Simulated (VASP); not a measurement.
# Ge in VASP: single point with PBE+D3(BJ)

Aim: the single point of Ge with PBE+D3(BJ).

Program: VASP 6.6.1. These are calculated values, not measurements. Logs are shortened: lines on timing, memory, paths and dates and some standing lists are left out, and cuts for length are marked.

**1. The cell of the first run**

The cell holds a slab with vacuum, 2 atoms: a = 3.947 Å, b = 3.947 Å, c = 24.080 Å, α = 90.00°, β = 90.00°, γ = 120.00°.

**2. Single point, PBE+D3(BJ)**

Contents of INCAR:

```
  PREC = Accurate
  ENCUT = 410
  EDIFF = 1E-6
  ISMEAR = 0
  SIGMA = 0.04
  LREAL = False
  LASPH = True
  NELM = 120
  ALGO = Normal
  ISIF = 2
  LWAVE = False
  LCHARG = False
  LDIPOL = True
  IDIPOL = 3
  DIPOL = 0.5 0.5 0.673
  GGA = PE
  IVDW = 12
  NBANDS = 21
  GGA_COMPAT = False
  NELMDL = -8
```

Contents of KPOINTS:

```
Automatic mesh
0
Gamma
  12 12 1
```

Contents of POSCAR:

```
Ge
1.0
    3.9474320156      0.0000000000      0.0000000000
   -1.9737160078      3.4185764052      0.0000000000
    0.0000000000      0.0000000000     24.0800000000
Ge
2
Direct
    0.6666666667      0.3333333333      0.6579194005
    0.3333333333      0.6666666667      0.6887570846
```

Potentials or basis: VASP PAW PBE potentials, release 64 (Ge_d).

The run is started by

```sh
> cat potpaw_PBE.64/Ge_d/POTCAR > POTCAR
> mpirun -np 1 vasp_std > vasp.out
```

OUTCAR:

```text
PREC = Accurate
   ENCUT = 410
   EDIFF = 1E-6
   ISMEAR = 0
   LREAL = False
   LASPH = True
   NELM = 120
   ISIF = 2
   GGA = PE
   IVDW = 12
   NELMDL = -8
 IVDW          = 12

 ion  position               nearest neighbor table
   1  0.667  0.333  0.658-   2 2.40   2 2.40   2 2.40
   2  0.333  0.667  0.689-   1 2.40   1 2.40   1 2.40

  LATTYP: Found a hexagonal cell.
 ALAT       =     3.9474320156
 C/A-ratio  =     6.1001683892

  Lattice vectors:

 A1 = (   3.9474320156,   0.0000000000,   0.0000000000)
 A2 = (  -1.9737160078,   3.4185764052,   0.0000000000)
 A3 = (   0.0000000000,   0.0000000000,  24.0800000000)

Analysis of symmetry for initial positions (statically):
=====================================================================
 Subroutine PRICEL returns:
 Original cell was already a primitive cell.

 Routine SETGRP: Setting up the symmetry group for a
 hexagonal supercell.

 Subroutine GETGRP returns: Found 12 space group operations
 (whereof  6 operations were pure point group operations)
 out of a pool of 24 trial point group operations.

The static configuration has the point symmetry C_3v.
 The point group associated with its full space group is D_3d.

Analysis of symmetry for dynamics (positions and initial velocities):
=====================================================================
 Subroutine PRICEL returns:
 Original cell was already a primitive cell.

 Routine SETGRP: Setting up the symmetry group for a
 hexagonal supercell.

 Subroutine GETGRP returns: Found 12 space group operations
 (whereof  6 operations were pure point group operations)
 out of a pool of 24 trial point group operations.

The dynamic configuration has the point symmetry C_3v.
 The point group associated with its full space group is D_3d.

 Subroutine INISYM returns: Found 12 space group operations
 (whereof  6 operations are pure point group operations),
 and found     1 'primitive' translations

----------------------------------------------------------------------------------------

                                     Primitive cell

  volume of cell :     324.9499

  direct lattice vectors                    reciprocal lattice vectors
     3.947432016  0.000000000  0.000000000     0.253329252  0.146259712  0.000000000
    -1.973716008  3.418576405  0.000000000     0.000000000  0.292519424  0.000000000
     0.000000000  0.000000000 24.080000000     0.000000000  0.000000000  0.041528239

  length of vectors
     3.947432016  3.947432016 24.080000000     0.292519424  0.292519424  0.041528239

  position of ions in fractional coordinates (direct lattice)
     0.666666667  0.333333333  0.657919400
     0.333333333  0.666666667  0.688757085

  ion indices of the primitive-cell ions
   primitive index   ion index
                 1           1
                 2           2

----------------------------------------------------------------------------------------

 KPOINTS: Automatic mesh

Automatic generation of k-mesh.
 Grid dimensions read from file:
 generate k-points for:   12   12    1

 Generating k-lattice:

  Cartesian coordinates                     Fractional coordinates (reciprocal lattice)
     0.021110771  0.012188309  0.000000000     0.083333333  0.000000000  0.000000000
     0.000000000  0.024376619  0.000000000     0.000000000  0.083333333  0.000000000
     0.000000000  0.000000000  0.041528239     0.000000000  0.000000000  1.000000000

  Length of vectors
     0.024376619  0.024376619  0.041528239

  Shift w.r.t. Gamma in fractional coordinates (k-lattice)
     0.000000000  0.000000000  0.000000000

 Subroutine IBZKPT returns following result:
 ===========================================

 Found     19 irreducible k-points:

 Following reciprocal coordinates:
            Coordinates               Weight
  0.000000  0.000000  0.000000      1.000000
  0.083333  0.000000  0.000000      6.000000
  0.166667 -0.000000  0.000000      6.000000
  0.250000  0.000000  0.000000      6.000000
  0.333333 -0.000000  0.000000      6.000000
  0.416667  0.000000  0.000000      6.000000
[... 11 lines left out ...]
  0.333333  0.250000  0.000000     12.000000
  0.333333  0.333333  0.000000      2.000000
   k-points           NKPTS =     19   k-points in BZ     NKDIM =     19   number of bands    NBANDS=     21
   number of dos      NEDOS =    301   number of ions     NIONS =      2
   total plane-waves  NPLWV = 125440
   dimension x,y,z NGX =    28 NGY =   28 NGZ =  160
   dimension x,y,z NGXF=    56 NGYF=   56 NGZF=  320
   ions per type =               2
   NGX,Y,Z   is equivalent  to a cutoff of  11.79, 11.79, 11.05 a.u.
   NGXF,Y,Z  is equivalent  to a cutoff of  23.58, 23.58, 22.09 a.u.
 SYSTEM =  unknown system
   PREC   = accura    normal or accurate (medium, high low for compatibility)
   ISTART =      0    job   : 0-new  1-cont  2-samecut
   ICHARG =      2    charge: 1-file 2-atom 10-const
   ISPIN  =      1    spin polarized calculation?
   LNONCOLLINEAR =      F non collinear calculations
   LSORBIT =      F    spin-orbit coupling
   LASPH  =      T    aspherical Exc in radial PAW
   ENCUT  =  410.0 eV  30.13 Ry    5.49 a.u.   6.52  6.52 39.76*2*pi/ulx,y,z
   NELM   =    120;   NELMIN=  2; NELMDL= -8     # of ELM steps
   EDIFF  = 0.1E-05   stopping-criterion for ELM
   LREAL  =      F    real-space projection
   EDIFFG = 0.1E-04   stopping-criterion for IOM
   NSW    =      0    number of steps for IOM
   IBRION =     -1    ionic relax: 0-MD 1-quasi-New 2-CG
   NFREE  =      0    steps in history (QN), initial steepest desc. (CG)
   ISIF   =      2    stress and relaxation
   ISYM   =      2    0-nonsym 1-usesym 2-fastsym
   POTIM  = 0.5000    time-step for ionic-motion
   TEBEG  =    0.0;   TEEND  =   0.0 temperature during run
   PSTRESS=    0.0 pullay stress
   NELECT =      28.0000    total number of electrons
   NUPDOWN=      -1.0000    fix difference up-down
   EMIN   =  10.00;   EMAX   =-10.00  energy-range for DOS
   EFERMI =   0.00;   METHOD = LEGACY
   ISMEAR =     0;   SIGMA  =   0.04  broadening in eV -4-tet -1-fermi 0-gaus
   EFERMI_NEDOS =   21; number of points for ismear=-14 and -15
   IALGO  =     38    algorithm
   IMIX   =      4    mixing-type and parameters
     AMIX     =   0.40;   BMIX     =  1.00
     AMIX_MAG =   1.60;   BMIX_MAG =  1.00
  volume/ion in A,a.u.               =     162.47      1096.44
  Fermi-wavevector in a.u.,A,eV,Ry     =   0.723084  1.366430  7.113811  0.522850
  Thomas-Fermi vector in A             =   1.813211
   LORBIT       =      0    0 simple, 1 ext, 2 COOP (PROOUT), +10 PAW based schemes
   GGA     = PE    functional components
   LHFCALC =     F    Hartree Fock is set to
   AEXX    =    0.0000 exact exchange contribution
   IVDW    =    12    specifies the selected vdW correction
   LEPSILON=     F    determine dielectric tensor
   LRPA    =     F    only Hartree local field effects (RPA)
 non-spin polarized calculation
 Gauss-broadening in eV      SIGMA  =   0.04
  energy-cutoff  :      410.00
  volume of cell :      324.95
 maximum number of plane-waves:      6223
 NGX is ok and might be reduce to    28

 dipolmoment           0.000000      0.000000     -0.000006 electrons x Angstroem

 number of electron      27.9999952 magnetization

 dipolmoment           0.000000      0.000000      0.000001 electrons x Angstroem

 Free energy of the ion-electron system (eV)
  ---------------------------------------------------
  ext. energy  EPLUGINS =         0.00000000
  ---------------------------------------------------
  free energy    TOTEN  =        -8.04233974 eV

  energy without entropy =       -8.04171286  energy(sigma->0) =       -8.04202630

 E-fermi :  -3.2042     XC(G=0):  -1.9437

 val. band max:       -3.2042267987   @ k =   0.3333   0.3333   0.0000
 cond. band min:      -3.2042253197   @ k =   0.3333   0.3333   0.0000
 fundamental gap:      0.0000014791
 Fermi energy:        -3.2042260589

 k-point     1 :       0.0000    0.0000    0.0000
  band No.  band energies     occupation
      1     -27.5896      2.00000
      2     -27.5896      2.00000
      3     -27.5246      2.00000
      4     -27.5246      2.00000
      5     -27.5078      2.00000
      6     -27.4623      2.00000
[... 13 lines left out ...]
     20       1.2545      0.00000
     21       1.7901      0.00000

 k-point     2 :       0.0833    0.0000    0.0000
  band No.  band energies     occupation
      1     -27.5927      2.00000
      2     -27.5917      2.00000
      3     -27.5294      2.00000
      4     -27.5204      2.00000
      5     -27.5009      2.00000
      6     -27.4574      2.00000
[... 13 lines left out ...]
     20       1.3423      0.00000
     21       1.8577      0.00000

 k-point     3 :       0.1667   -0.0000    0.0000
  band No.  band energies     occupation
      1     -27.5986      2.00000
      2     -27.5960      2.00000
      3     -27.5383      2.00000
      4     -27.5103      2.00000
      5     -27.4900      2.00000
      6     -27.4427      2.00000
[... 13 lines left out ...]
     20       2.0437      0.00000
     21       2.0738      0.00000
[... 337 lines left out ...]
 k-point    18 :       0.3333    0.2500    0.0000
  band No.  band energies     occupation
      1     -27.6211      2.00000
      2     -27.5880      2.00000
      3     -27.5799      2.00000
      4     -27.4723      2.00000
      5     -27.4312      2.00000
      6     -27.4032      2.00000
[... 13 lines left out ...]
     20       4.2040      0.00000
     21       4.3603      0.00000

 k-point    19 :       0.3333    0.3333    0.0000
  band No.  band energies     occupation
      1     -27.6235      2.00000
      2     -27.5843      2.00000
      3     -27.5843      2.00000
      4     -27.4686      2.00000
      5     -27.4160      2.00000
      6     -27.4035      2.00000
[... 13 lines left out ...]
     20       3.9695      0.00000
     21       4.1035      0.00000

------------------------ aborting loop because EDIFF is reached ----------------------------------------

 vacuum level on the upper side and lower side of the slab       (xc-potential included)        -0.007        -0.007

 Edisp (eV)   -0.32015

 E8    (eV) :    -0.1532

  FORCE on cell =-STRESS in cart. coord.  units (eV):
  Direction    XX          YY          ZZ          XY          YZ          ZX
  --------------------------------------------------------------------------------------
  -------------------------------------------------------------------------------------
  Total       0.88614     0.88614    -0.19689    -0.00000    -0.00000     0.00000
  in kB       4.36915     4.36915    -0.97079    -0.00000    -0.00000     0.00000
  external pressure =        2.59 kB  Pullay stress =        0.00 kB

 VOLUME and BASIS-vectors are now :
 -----------------------------------------------------------------------------
  energy-cutoff  :      410.00
  volume of cell :      324.95
      direct lattice vectors                 reciprocal lattice vectors
     3.947432016  0.000000000  0.000000000     0.253329252  0.146259712  0.000000000
    -1.973716008  3.418576405  0.000000000     0.000000000  0.292519424  0.000000000
     0.000000000  0.000000000 24.080000000     0.000000000  0.000000000  0.041528239

 POSITION                                       TOTAL-FORCE (eV/Angst)
 -----------------------------------------------------------------------------------
      1.97372      1.13953     15.84270         0.000000      0.000000      0.119144
     -0.00000      2.27905     16.58527         0.000000      0.000000     -0.119144
 -----------------------------------------------------------------------------------
    total drift:                               -0.000000     -0.000000      0.000172

  FREE ENERGIE OF THE ION-ELECTRON SYSTEM (eV)
  ---------------------------------------------------
  free  energy   TOTEN  =        -8.3624922197 eV

  energy  without entropy=       -8.3618653424  energy(sigma->0) =       -8.36217878

 vacuum level on the upper side and lower side of the slab         1.248         1.248
```

Wall time 3.1 min (1 thread of Intel Xeon 8481C, shared host); peak memory 0.38 GiB.

What came out:

```
Free energy                : -8.3625 eV
Largest force              : 0.119 eV/Å
Band gap on the k mesh     : zero (filled and empty bands touch)
Dispersion energy per atom : -0.160 eV
```

Forces in eV/Å, atoms in the order of the input:
```
Ge   0.000  0.000  0.119
Ge   0.000  0.000 -0.119
```
